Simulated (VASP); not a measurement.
# Pt (Im-3m) in VASP: notebook, part 2 of 2

VASP 6.6.1. The steps go on from the part before.

## (3) Electric field gradients, PBE

This run uses another cell than the first one, of 15.82 Å³/atom.

Contents of INCAR:

```
SYSTEM = Pt
PREC = Accurate ; ENCUT = 400
EDIFF = 1E-8 ; ISMEAR = -1
SIGMA = 0.05 ; LREAL = .FALSE.
LASPH = .TRUE. ; NELM = 120
ALGO = Normal ; ISIF = 2
LWAVE = .FALSE. ; LCHARG = .FALSE.
GGA = PE ; LEFG = .TRUE.
NBANDS = 11 ; GGA_COMPAT = .FALSE.
```

Contents of KPOINTS:

```
Automatic mesh
0
G
  15 15 15
  0 0 0
```

Contents of POSCAR:

```
Pt
1.0
   -1.5813260703      1.5813260703      1.5813260703
    1.5813260703     -1.5813260703      1.5813260703
    1.5813260703      1.5813260703     -1.5813260703
Pt
1
Direct
    0.0000000000      0.0000000000      0.0000000000
```

Potentials or basis: VASP PAW PBE potentials, release 64 (Pt).

Started as:

```bash
$ cat potpaw_PBE.64/Pt/POTCAR > POTCAR
$ mpirun -np 1 vasp_std > vasp.out
```

OUTCAR:

```text
SYSTEM = Pt
   PREC = Accurate
   ENCUT = 400
   EDIFF = 1E-8
   ISMEAR = -1
   LREAL = .FALSE.
   LASPH = .TRUE.
   NELM = 120
   ISIF = 2
   GGA = PE

 ion  position               nearest neighbor table
   1  0.000  0.000  0.000-

  LATTYP: Found a body centered cubic cell.
 ALAT       =     3.1626521406

  Lattice vectors:

 A1 = (  -1.5813260703,   1.5813260703,   1.5813260703)
 A2 = (   1.5813260703,  -1.5813260703,   1.5813260703)
 A3 = (   1.5813260703,   1.5813260703,  -1.5813260703)

Analysis of symmetry for initial positions (statically):
=====================================================================
 Subroutine PRICEL returns:
 Original cell was already a primitive cell.

 Routine SETGRP: Setting up the symmetry group for a
 body centered cubic supercell.

 Subroutine GETGRP returns: Found 48 space group operations
 (whereof 48 operations were pure point group operations)
 out of a pool of 48 trial point group operations.

The static configuration has the point symmetry O_h .

Analysis of symmetry for dynamics (positions and initial velocities):
=====================================================================
 Subroutine PRICEL returns:
 Original cell was already a primitive cell.

 Routine SETGRP: Setting up the symmetry group for a
 body centered cubic supercell.

 Subroutine GETGRP returns: Found 48 space group operations
 (whereof 48 operations were pure point group operations)
 out of a pool of 48 trial point group operations.

The dynamic configuration has the point symmetry O_h .

 Subroutine INISYM returns: Found 48 space group operations
 (whereof 48 operations are pure point group operations),
 and found     1 'primitive' translations

----------------------------------------------------------------------------------------

                                     Primitive cell

  volume of cell :      15.8170

  direct lattice vectors                    reciprocal lattice vectors
    -1.581326070  1.581326070  1.581326070     0.000000000  0.316190322  0.316190322
     1.581326070 -1.581326070  1.581326070     0.316190322  0.000000000  0.316190322
     1.581326070  1.581326070 -1.581326070     0.316190322  0.316190322  0.000000000

  length of vectors
     2.738937097  2.738937097  2.738937097     0.447160642  0.447160642  0.447160642

  position of ions in fractional coordinates (direct lattice)
     0.000000000  0.000000000  0.000000000

  ion indices of the primitive-cell ions
   primitive index   ion index
                 1           1

----------------------------------------------------------------------------------------

 KPOINTS: Automatic mesh

Automatic generation of k-mesh.
 Grid dimensions read from file:
 generate k-points for:   15   15   15

 Generating k-lattice:

[... 69 lines left out ...]
   POTIM  = 0.5000    time-step for ionic-motion
   TEBEG  =    0.0;   TEEND  =   0.0 temperature during run
   PSTRESS=    0.0 pullay stress
   NELECT =      10.0000    total number of electrons
   NUPDOWN=      -1.0000    fix difference up-down
   EMIN   =  10.00;   EMAX   =-10.00  energy-range for DOS
   EFERMI =   0.00;   METHOD = LEGACY
   ISMEAR =    -1;   SIGMA  =   0.05  broadening in eV -4-tet -1-fermi 0-gaus
   EFERMI_NEDOS =   21; number of points for ismear=-14 and -15
   IALGO  =     38    algorithm
   IMIX   =      4    mixing-type and parameters
     AMIX     =   0.40;   BMIX     =  1.00
     AMIX_MAG =   1.60;   BMIX_MAG =  1.00
  volume/ion in A,a.u.               =      15.82       106.74
  Fermi-wavevector in a.u.,A,eV,Ry     =   1.405077  2.655210 26.861178  1.974241
  Thomas-Fermi vector in A             =   2.527574
   LORBIT       =      0    0 simple, 1 ext, 2 COOP (PROOUT), +10 PAW based schemes
   GGA     = PE    functional components
   LHFCALC =     F    Hartree Fock is set to
   AEXX    =    0.0000 exact exchange contribution
   IVDW    =     0    specifies the selected vdW correction
   LEPSILON=     F    determine dielectric tensor
   LRPA    =     F    only Hartree local field effects (RPA)
 non-spin polarized calculation
  energy-cutoff  :      400.00
  volume of cell :       15.82
 maximum number of plane-waves:       321
 NGX is ok and might be reduce to    18
   NGX =  9   NGY =  9   NGZ =  9

 number of electron      10.0000003 magnetization

 Free energy of the ion-electron system (eV)
  ---------------------------------------------------
  ext. energy  EPLUGINS =         0.00000000
  ---------------------------------------------------
  free energy    TOTEN  =        -6.01435805 eV

  energy without entropy =       -6.00824763  energy(sigma->0) =       -6.01130284

 E-fermi :  10.2015     XC(G=0): -13.1976

 val. band max:       10.1935957434   @ k =   0.4667   0.0667  -0.0000
 cond. band min:      10.2311329362   @ k =  -0.4000   0.4000   0.4000
 fundamental gap:      0.0375371927
 Fermi energy:        10.2015259549

 k-point     1 :       0.0000    0.0000    0.0000
  band No.  band energies     occupation
      1       0.6952      2.00000
      2       6.7059      2.00000
      3       6.7059      2.00000
      4       6.7059      2.00000
      5       9.1845      2.00000
      6       9.1845      2.00000
      7      27.2804      0.00000
      8      27.2804      0.00000
      9      27.2804      0.00000
     10      37.3022      0.00000
     11      37.3022      0.00000
[... 309 lines left out ...]
 k-point    24 :       0.4000    0.2000   -0.0000
  band No.  band energies     occupation
      1       4.4775      2.00000
      2       5.5953      2.00000
      3       7.4469      2.00000
      4       8.9941      2.00000
      5       9.8452      1.99839
      6      14.7521      0.00000
      7      15.9807      0.00000
      8      21.5243      0.00000
      9      25.7402      0.00000
     10      33.0762      0.00000
     11      33.4751      0.00000

 [... further k-points ...]

------------------------ aborting loop because EDIFF is reached ----------------------------------------

  FORCE on cell =-STRESS in cart. coord.  units (eV):
  Direction    XX          YY          ZZ          XY          YZ          ZX
  --------------------------------------------------------------------------------------
  -------------------------------------------------------------------------------------
  Total       -0.0414805     -0.0414805     -0.0414805     -0.0000000      0.0000000      0.0000000
  in kB       -4.2017542     -4.2017542     -4.2017542     -0.0000000      0.0000000      0.0000000
  external PRESSURE =      -4.2017542 kB  Pullay stress =       0.0000000 kB

 VOLUME and BASIS-vectors are now :
 -----------------------------------------------------------------------------
  energy-cutoff  :      400.00
  volume of cell :       15.82
      direct lattice vectors                 reciprocal lattice vectors
    -1.581326070  1.581326070  1.581326070     0.000000000  0.316190322  0.316190322
     1.581326070 -1.581326070  1.581326070     0.316190322  0.000000000  0.316190322
     1.581326070  1.581326070 -1.581326070     0.316190322  0.316190322  0.000000000

 POSITION                                       TOTAL-FORCE (eV/Angst)
 -----------------------------------------------------------------------------------
      0.00000      0.00000      0.00000         0.000000     -0.000000     -0.000000
 -----------------------------------------------------------------------------------
    total drift:                                0.000000      0.000000      0.000000

  FREE ENERGIE OF THE ION-ELECTRON SYSTEM (eV)
  ---------------------------------------------------
  free  energy   TOTEN  =        -6.0143580484 eV

  energy  without entropy=       -6.0082476301  energy(sigma->0) =       -6.01130284

 Electric field gradients (V/A^2)
---------------------------------------------------------------------
 ion       V_xx      V_yy      V_zz      V_xy      V_xz      V_yz
---------------------------------------------------------------------
   1       0.000     0.000     0.000    -0.000    -0.000    -0.000
---------------------------------------------------------------------

 Electric field gradients after diagonalization (V/A^2)
 (convention: |V_zz| > |V_xx| > |V_yy|)
----------------------------------------------------------------------
 ion       V_xx      V_yy      V_zz     asymmetry (V_yy - V_xx)/ V_zz
----------------------------------------------------------------------
   1       0.000     0.000    -0.001       0.000
----------------------------------------------------------------------

           NMR quadrupolar parameters

 Cq : quadrupolar parameter    Cq=e*Q*V_zz/h
 eta: asymmetry parameters     (V_yy - V_xx)/ V_zz
 Q  : nuclear electric quadrupole moment in mb (millibarn)
----------------------------------------------------------------------
 ion       Cq(MHz)       eta       Q (mb)
----------------------------------------------------------------------
   1      -0.000       0.000       1.000
----------------------------------------------------------------------
```

OSZICAR:

```text
N       E                     dE             d eps       ncg     rms          rms(c)
DAV:   1     0.287955857840E+02    0.28796E+02   -0.45099E+03  2912   0.662E+02
DAV:   2    -0.595150551009E+01   -0.34747E+02   -0.33080E+02  3014   0.149E+02
DAV:   3    -0.637720607602E+01   -0.42570E+00   -0.42528E+00  3094   0.154E+01
DAV:   4    -0.637888621643E+01   -0.16801E-02   -0.16800E-02  3067   0.115E+00
DAV:   5    -0.637890011004E+01   -0.13894E-04   -0.13894E-04  3110   0.966E-02    0.109E+01
DAV:   6    -0.604908561222E+01    0.32981E+00   -0.77678E-01  2817   0.685E+00    0.574E+00
DAV:   7    -0.601734950436E+01    0.31736E-01   -0.11871E-01  3060   0.264E+00    0.238E+00
DAV:   8    -0.601469228835E+01    0.26572E-02   -0.71253E-03  2829   0.708E-01    0.589E-01
DAV:   9    -0.601435506019E+01    0.33723E-03   -0.56615E-04  2979   0.196E-01    0.399E-02
DAV:  10    -0.601435781663E+01   -0.27564E-05   -0.62628E-06  3223   0.197E-02    0.443E-03
DAV:  11    -0.601435798941E+01   -0.17277E-06   -0.85799E-08  3119   0.269E-03    0.456E-04
DAV:  12    -0.601435801823E+01   -0.28820E-07   -0.15078E-09  2039   0.349E-04    0.483E-04
DAV:  13    -0.601435804805E+01   -0.29820E-07   -0.12860E-09  1701   0.202E-04    0.459E-05
DAV:  14    -0.601435804836E+01   -0.31457E-09   -0.25950E-11  1605   0.406E-05
   1 F= -.60143580E+01 E0= -.60113028E+01  d E =-.611042E-02
```

stdout:

```text
POSCAR found type information on POSCAR Pt
 POSCAR found :  1 types and       1 ions
 scaLAPACK will be used
 LDA part: xc-table for (Slater+PW92), standard interpolation
 POSCAR, INCAR and KPOINTS ok, starting setup
 FFT: planning ... GRIDC
 FFT: planning ... GRID_SOFT
 FFT: planning ... GRID
 WAVECAR not read
 entering main loop
ion   1
```

Run time: 5.4 s. Hardware: 1 thread of Intel Xeon 8481C, shared host; peak memory 0.13 GiB.

What came out:

```yaml
Free_energy: -6.0144 eV
Pressure: -0.4 GPa
Band_gap_on_the_k_mesh: zero (bands 5 and 6 overlap by 2.09 eV)
Largest_electric_field_gradient_by_atom: under 0.05 V/Å² on every atom
```

Caveat: spin-orbit coupling is left out, which moves the levels of the heavy elements.

The gap in the log of VASP goes by the Fermi energy; the results here count the filled bands.